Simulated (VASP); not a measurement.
# Nd3Si2I (I-4m2) in VASP: single point with PBE

Aim: the single point of Nd3Si2I with PBE.

Everything below comes from runs of VASP 6.6.1. Logs are shortened: lines on timing, memory, paths and dates and some standing lists are left out, and cuts for length are marked.

## 1. The cell of the first run

Symmetry: I-4m2, No. 119, tetragonal system. Conventional cell: a = 5.326 Å, b = 5.326 Å, c = 13.658 Å, α = 90.00°, β = 90.00°, γ = 90.00°. Nd (site symmetry -4m2) has 4 Si at 3.43 Å and 2 Nd at 3.64 Å and 4 I at 3.77 Å within 4.5 Å. Nd (site symmetry 2mm) has 4 Si at 2.86 to 3.05 Å and 1 I at 3.19 Å and 5 Nd at 3.64 to 3.79 Å within 3.8 Å. Si (site symmetry 2mm) has 1 Si at 2.52 Å and 6 Nd at 2.86 to 3.43 Å and 2 I at 3.43 Å within 3.5 Å. Within 4.2 Å of I (site symmetry -4m2) lie 6 Nd at 3.19 to 3.77 Å and 4 Si at 3.43 Å.

The cell was built from a structure type or drawn by symmetry, and may not be a known phase.

## 2. Single point, PBE

Contents of INCAR:

```
PREC = Accurate
ENCUT = 500
EDIFF = 1E-6
ISMEAR = 0
SIGMA = 0.15
LREAL = F
LASPH = T
NELM = 200
ALGO = Normal
ISIF = 2
LWAVE = F
LCHARG = F
GGA = PE
NBANDS = 33
GGA_COMPAT = F
LMAXMIX = 6
```

Contents of KPOINTS:

```
Automatic mesh
0
Gamma
  3 3 3
```

Contents of POSCAR:

```
Nd3Si2I
1.0
   -2.6632041584      2.6632041584      6.8290020565
    2.6632041584     -2.6632041584      6.8290020565
    2.6632041584      2.6632041584     -6.8290020565
Nd Si I
3 2 1
Direct
    0.5000000000      0.5000000000      0.0000000000
    0.7661502682      0.7661502682      0.0000000000
    0.2338497318      0.2338497318      0.0000000000
    0.8420920082      0.3420920082      0.5000000000
    0.6579079918      0.1579079918      0.5000000000
    0.0000000000      0.0000000000      0.0000000000
```

Potentials or basis: VASP PAW PBE potentials, release 64 (Nd_3, Si, I), 4f in core.

Started as:

```sh
cat potpaw_PBE.64/Nd_3/POTCAR potpaw_PBE.64/Si/POTCAR potpaw_PBE.64/I/POTCAR > POTCAR
mpirun -np 1 vasp_std > vasp.out
```

OUTCAR:

```text
PREC = Accurate
   ENCUT = 500
   EDIFF = 1E-6
   ISMEAR = 0
   LREAL = F
   LASPH = T
   NELM = 200
   ISIF = 2
   GGA = PE

 ion  position               nearest neighbor table
   1  0.500  0.500  0.000-   5 3.43   4 3.43   5 3.43   4 3.43   3 3.64   2 3.64
   2  0.766  0.766  0.000-   4 2.86   4 2.86   5 3.05   5 3.05   6 3.19   1 3.64   3 3.79   3 3.79
                             3 3.79   3 3.79
   3  0.234  0.234  0.000-   5 2.86   5 2.86   4 3.05   4 3.05   6 3.19   1 3.64   2 3.79   2 3.79
                             2 3.79   2 3.79
   4  0.842  0.342  0.500-   5 2.52   2 2.86   2 2.86   3 3.05   3 3.05   1 3.43   1 3.43
   5  0.658  0.158  0.500-   4 2.52   3 2.86   3 2.86   2 3.05   2 3.05   1 3.43   1 3.43
   6  0.000  0.000  0.000-   2 3.19   3 3.19

  LATTYP: Found a body centered tetragonal cell.
 ALAT       =     5.3264083168
 C/A-ratio  =     2.5642052394

  Lattice vectors:

 A1 = (  -2.6632041584,   2.6632041584,   6.8290020565)
 A2 = (   2.6632041584,  -2.6632041584,   6.8290020565)
 A3 = (   2.6632041584,   2.6632041584,  -6.8290020565)

Analysis of symmetry for initial positions (statically):
=====================================================================
 Subroutine PRICEL returns:
 Original cell was already a primitive cell.

 Routine SETGRP: Setting up the symmetry group for a
 body centered tetragonal supercell.

 Subroutine GETGRP returns: Found  8 space group operations
 (whereof  8 operations were pure point group operations)
 out of a pool of 16 trial point group operations.

The static configuration has the point symmetry D_2d.

Analysis of symmetry for dynamics (positions and initial velocities):
=====================================================================
 Subroutine PRICEL returns:
 Original cell was already a primitive cell.

 Routine SETGRP: Setting up the symmetry group for a
 body centered tetragonal supercell.

 Subroutine GETGRP returns: Found  8 space group operations
 (whereof  8 operations were pure point group operations)
 out of a pool of 16 trial point group operations.

The dynamic configuration has the point symmetry D_2d.

 Subroutine INISYM returns: Found  8 space group operations
 (whereof  8 operations are pure point group operations),
 and found     1 'primitive' translations

----------------------------------------------------------------------------------------

                                     Primitive cell

  volume of cell :     193.7431

  direct lattice vectors                    reciprocal lattice vectors
    -2.663204158  2.663204158  6.829002057     0.000000000  0.187743774  0.073217140
     2.663204158 -2.663204158  6.829002057     0.187743774  0.000000000  0.073217140
     2.663204158  2.663204158 -6.829002057     0.187743774  0.187743774  0.000000000

  length of vectors
     7.798755149  7.798755149  7.798755149     0.201515444  0.201515444  0.265509792

  position of ions in fractional coordinates (direct lattice)
     0.500000000  0.500000000  0.000000000
     0.766150268  0.766150268  0.000000000
     0.233849732  0.233849732  0.000000000
     0.842092008  0.342092008  0.500000000
     0.657907992  0.157907992  0.500000000
     0.000000000  0.000000000  0.000000000

  ion indices of the primitive-cell ions
   primitive index   ion index
                 1           1
                 2           2
                 3           3
                 4           4
                 5           5
                 6           6

----------------------------------------------------------------------------------------

 KPOINTS: Automatic mesh

Automatic generation of k-mesh.
 Grid dimensions read from file:
 generate k-points for:    3    3    3

 Generating k-lattice:

  Cartesian coordinates                     Fractional coordinates (reciprocal lattice)
     0.000000000  0.062581258  0.024405713     0.333333333  0.000000000  0.000000000
     0.062581258  0.000000000  0.024405713     0.000000000  0.333333333  0.000000000
     0.062581258  0.062581258  0.000000000     0.000000000  0.000000000  0.333333333

  Length of vectors
     0.067171815  0.067171815  0.088503264

  Shift w.r.t. Gamma in fractional coordinates (k-lattice)
     0.000000000  0.000000000  0.000000000

 Subroutine IBZKPT returns following result:
 ===========================================

 Found      6 irreducible k-points:

 Following reciprocal coordinates:
            Coordinates               Weight
  0.000000  0.000000  0.000000      1.000000
  0.333333 -0.000000  0.000000      8.000000
  0.333333  0.333333  0.000000      8.000000
 -0.333333  0.333333  0.000000      4.000000
 -0.333333  0.333333  0.333333      4.000000
 -0.333333 -0.333333  0.333333      2.000000
   k-points           NKPTS =      6   k-points in BZ     NKDIM =      6   number of bands    NBANDS=     33
   number of dos      NEDOS =    301   number of ions     NIONS =      6
   total plane-waves  NPLWV = 216000
   dimension x,y,z NGX =    60 NGY =   60 NGZ =   60
   dimension x,y,z NGXF=   120 NGYF=  120 NGZF=  120
   ions per type =               3   2   1
   NGX,Y,Z   is equivalent  to a cutoff of  12.79, 12.79, 12.79 a.u.
   NGXF,Y,Z  is equivalent  to a cutoff of  25.58, 25.58, 25.58 a.u.
 SYSTEM =  unknown system
   PREC   = accura    normal or accurate (medium, high low for compatibility)
   ISTART =      0    job   : 0-new  1-cont  2-samecut
   ICHARG =      2    charge: 1-file 2-atom 10-const
   ISPIN  =      1    spin polarized calculation?
   LNONCOLLINEAR =      F non collinear calculations
   LSORBIT =      F    spin-orbit coupling
   LASPH  =      T    aspherical Exc in radial PAW
   ENCUT  =  500.0 eV  36.75 Ry    6.06 a.u.  14.22 14.22 14.22*2*pi/ulx,y,z
   NELM   =    200;   NELMIN=  2; NELMDL= -5     # of ELM steps
   EDIFF  = 0.1E-05   stopping-criterion for ELM
   LREAL  =      F    real-space projection
   EDIFFG = 0.1E-04   stopping-criterion for IOM
   NSW    =      0    number of steps for IOM
   IBRION =     -1    ionic relax: 0-MD 1-quasi-New 2-CG
   NFREE  =      0    steps in history (QN), initial steepest desc. (CG)
   ISIF   =      2    stress and relaxation
   ISYM   =      2    0-nonsym 1-usesym 2-fastsym
   POTIM  = 0.5000    time-step for ionic-motion
   TEBEG  =    0.0;   TEEND  =   0.0 temperature during run
   PSTRESS=    0.0 pullay stress
   NELECT =      48.0000    total number of electrons
   NUPDOWN=      -1.0000    fix difference up-down
   EMIN   =  10.00;   EMAX   =-10.00  energy-range for DOS
   EFERMI =   0.00;   METHOD = LEGACY
   ISMEAR =     0;   SIGMA  =   0.15  broadening in eV -4-tet -1-fermi 0-gaus
   EFERMI_NEDOS =   21; number of points for ismear=-14 and -15
   IALGO  =     38    algorithm
   IMIX   =      4    mixing-type and parameters
     AMIX     =   0.40;   BMIX     =  1.00
     AMIX_MAG =   1.60;   BMIX_MAG =  1.00
  volume/ion in A,a.u.               =      32.29       217.91
  Fermi-wavevector in a.u.,A,eV,Ry     =   1.028205  1.943026 14.384164  1.057206
  Thomas-Fermi vector in A             =   2.162190
   LORBIT       =      0    0 simple, 1 ext, 2 COOP (PROOUT), +10 PAW based schemes
   GGA     = PE    functional components
   LHFCALC =     F    Hartree Fock is set to
   AEXX    =    0.0000 exact exchange contribution
   IVDW    =     0    specifies the selected vdW correction
   LEPSILON=     F    determine dielectric tensor
   LRPA    =     F    only Hartree local field effects (RPA)
 non-spin polarized calculation
 Gauss-broadening in eV      SIGMA  =   0.15
  energy-cutoff  :      500.00
  volume of cell :      193.74
 maximum number of plane-waves:      4945
 NGX is ok and might be reduce to    60
   NGX = 29   NGY = 29   NGZ = 29

 number of electron      48.0000001 magnetization

 Free energy of the ion-electron system (eV)
  ---------------------------------------------------
  ext. energy  EPLUGINS =         0.00000000
  ---------------------------------------------------
  free energy    TOTEN  =       -27.77957545 eV

  energy without entropy =      -27.71735564  energy(sigma->0) =      -27.74846554

 E-fermi :   4.2024     XC(G=0):  -9.1214

 val. band max:        4.1875952543   @ k =  -0.3333   0.3333   0.0000
 cond. band min:       4.2820100406   @ k =  -0.3333  -0.3333   0.3333
 fundamental gap:      0.0944147863
 Fermi energy:         4.2023528182

 k-point     1 :       0.0000    0.0000    0.0000
  band No.  band energies     occupation
      1     -35.1909      2.00000
      2     -33.7135      2.00000
      3     -33.6560      2.00000
      4     -16.2632      2.00000
      5     -16.2632      2.00000
      6     -16.1734      2.00000
[... 25 lines left out ...]
     32       6.7206      0.00000
     33       6.7247      0.00000

 k-point     2 :       0.3333   -0.0000    0.0000
  band No.  band energies     occupation
      1     -35.1908      2.00000
      2     -33.6990      2.00000
      3     -33.6702      2.00000
      4     -16.2755      2.00000
      5     -16.2620      2.00000
      6     -16.1671      2.00000
[... 25 lines left out ...]
     32       6.5160      0.00000
     33       6.5763      0.00000

 k-point     3 :       0.3333    0.3333    0.0000
  band No.  band energies     occupation
      1     -35.1906      2.00000
      2     -33.6916      2.00000
      3     -33.6770      2.00000
      4     -16.2730      2.00000
      5     -16.2722      2.00000
      6     -16.1632      2.00000
[... 25 lines left out ...]
     32       6.3255      0.00000
     33       6.6548      0.00000

 k-point     4 :      -0.3333    0.3333    0.0000
  band No.  band energies     occupation
      1     -35.1906      2.00000
      2     -33.6914      2.00000
      3     -33.6772      2.00000
      4     -16.2735      2.00000
      5     -16.2713      2.00000
      6     -16.1654      2.00000
[... 25 lines left out ...]
     32       6.3961      0.00000
     33       6.8881      0.00000

 k-point     5 :      -0.3333    0.3333    0.3333
  band No.  band energies     occupation
      1     -35.1908      2.00000
      2     -33.6991      2.00000
      3     -33.6700      2.00000
      4     -16.2758      2.00000
      5     -16.2623      2.00000
      6     -16.1620      2.00000
[... 25 lines left out ...]
     32       6.7281      0.00000
     33       6.8158      0.00000

 k-point     6 :      -0.3333   -0.3333    0.3333
  band No.  band energies     occupation
      1     -35.1909      2.00000
      2     -33.7137      2.00000
      3     -33.6559      2.00000
      4     -16.2637      2.00000
      5     -16.2637      2.00000
      6     -16.1636      2.00000
[... 25 lines left out ...]
     32       7.0452      0.00000
     33       7.0534      0.00000

------------------------ aborting loop because EDIFF is reached ----------------------------------------

  FORCE on cell =-STRESS in cart. coord.  units (eV):
  Direction    XX          YY          ZZ          XY          YZ          ZX
  --------------------------------------------------------------------------------------
  -------------------------------------------------------------------------------------
  Total        0.2737458      0.2737458      0.7114837      0.0000000     -0.0000000      0.0000000
  in kB        2.2637683      2.2637683      5.8836847      0.0000000     -0.0000000      0.0000000
  external PRESSURE =       3.4704071 kB  Pullay stress =       0.0000000 kB

 VOLUME and BASIS-vectors are now :
 -----------------------------------------------------------------------------
  energy-cutoff  :      500.00
  volume of cell :      193.74
      direct lattice vectors                 reciprocal lattice vectors
    -2.663204158  2.663204158  6.829002057     0.000000000  0.187743774  0.073217140
     2.663204158 -2.663204158  6.829002057     0.187743774  0.000000000  0.073217140
     2.663204158  2.663204158 -6.829002057     0.187743774  0.187743774  0.000000000

 POSITION                                       TOTAL-FORCE (eV/Angst)
 -----------------------------------------------------------------------------------
      0.00000      0.00000      6.82900         0.000000     -0.000000     -0.000000
      0.00000      0.00000     10.46408        -0.000000      0.000000      0.075342
      0.00000      0.00000      3.19392        -0.000000      0.000000     -0.075342
      0.00000      2.66320      4.67229         0.000000     -0.000000      0.011991
      0.00000      2.66320      2.15671         0.000000     -0.000000     -0.011991
      0.00000      0.00000      0.00000         0.000000     -0.000000     -0.000000
 -----------------------------------------------------------------------------------
    total drift:                                0.000000     -0.000000     -0.000000

  FREE ENERGIE OF THE ION-ELECTRON SYSTEM (eV)
  ---------------------------------------------------
  free  energy   TOTEN  =       -27.7795754453 eV

  energy  without entropy=      -27.7173556446  energy(sigma->0) =      -27.74846554
```

Run time: 91 s. Hardware: 1 thread of AMD EPYC 7R13 (Zen 3), shared host; peak memory 0.42 GiB.

What came out:

* Free energy: -27.7796 eV
* Pressure: 0.3 GPa
* Largest force: 0.075 eV/Å
* Band gap on the k mesh: zero (bands 24 and 25 overlap by 0.67 eV)

Forces in eV/Å, atoms in the order of the input:
```
Nd   0.000  0.000  0.000
Nd   0.000  0.000  0.075
Nd   0.000  0.000 -0.075
Si   0.000  0.000  0.012
Si   0.000  0.000 -0.012
I    0.000  0.000  0.000
```

Stress tensor (GPa, compression positive):
```
0.23 0.00 0.00
0.00 0.23 0.00
0.00 0.00 0.59
```

Caveat: the k points lie up to 0.42 Å⁻¹ apart, too coarse for converged energies and pressures of a metal; spin-orbit coupling is left out, which moves the levels of the heavy elements; the 4f electrons are frozen in the core, so they carry no moment and show no levels; the run has no spin polarisation.
